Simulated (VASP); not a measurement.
Write the native input for VASP 6.6.1 that does the following.

```yaml
Task: single point
Functional: PBE
Dispersion: D3(BJ)
Potentials_or_basis: VASP PAW PBE potentials, release 64 (Se, In_d)
Cutoff: 400 eV
k_mesh: 9 × 9 × 1
Occupations: gaussian, width 0.04 eV
Spin: no spin polarisation
Dipole_correction: yes
Further_INCAR_settings: ALGO = Normal; EDIFF = 1e-06; NBANDS = 30; NELMDL = -8
```

The structure of In2Se3 lies in POSCAR:

```
In2Se3
1.0
    4.0442888148      0.0000000000      0.0000000000
   -2.0221444074      3.5024568539      0.0000000000
    0.0000000000      0.0000000000     27.6368396664
Se In
3 2
Direct
    0.3333333333      0.3333333333      0.4909529308
    0.6666666667      0.0000000000      0.6302499859
    0.3333333333      0.3333333333      0.7393421010
    0.6666666667      0.0000000000      0.5385178303
    0.0000000000      0.6666666667      0.6909792258
```

One way to write it, as run:

INCAR

```
SYSTEM = In2Se3
PREC = Accurate ; ENCUT = 400
EDIFF = 1E-6 ; ISMEAR = 0
SIGMA = 0.04 ; LREAL = .FALSE.
LASPH = .TRUE. ; NELM = 120
ALGO = Normal ; ISIF = 2
LWAVE = .FALSE. ; LCHARG = .FALSE.
LDIPOL = .TRUE. ; IDIPOL = 3
DIPOL = 0.5 0.5 0.618 ; GGA = PE
IVDW = 12 ; NBANDS = 30
GGA_COMPAT = .FALSE. ; NELMDL = -8
```

KPOINTS

```
Automatic mesh
0
G
  9 9 1
  0 0 0
```

Potentials or basis: VASP PAW PBE potentials, release 64 (Se, In_d).

Run with:

```bash
$ cat potpaw_PBE.64/Se/POTCAR potpaw_PBE.64/In_d/POTCAR > POTCAR
$ mpirun -np 1 vasp_std > vasp.out
```

It gave:

```json
{
  "Largest force": "0.305 eV/Å",
  "Band gap on the k mesh": "0.90 eV (least direct gap 0.97 eV)",
  "Dispersion energy per atom": "-0.252 eV"
}
```

Caveat: spin-orbit coupling is left out, which moves the levels of the heavy elements.

It took 2.7 min on 1 thread of Intel Xeon 8481C, on a shared host, peak memory 0.41 GiB.
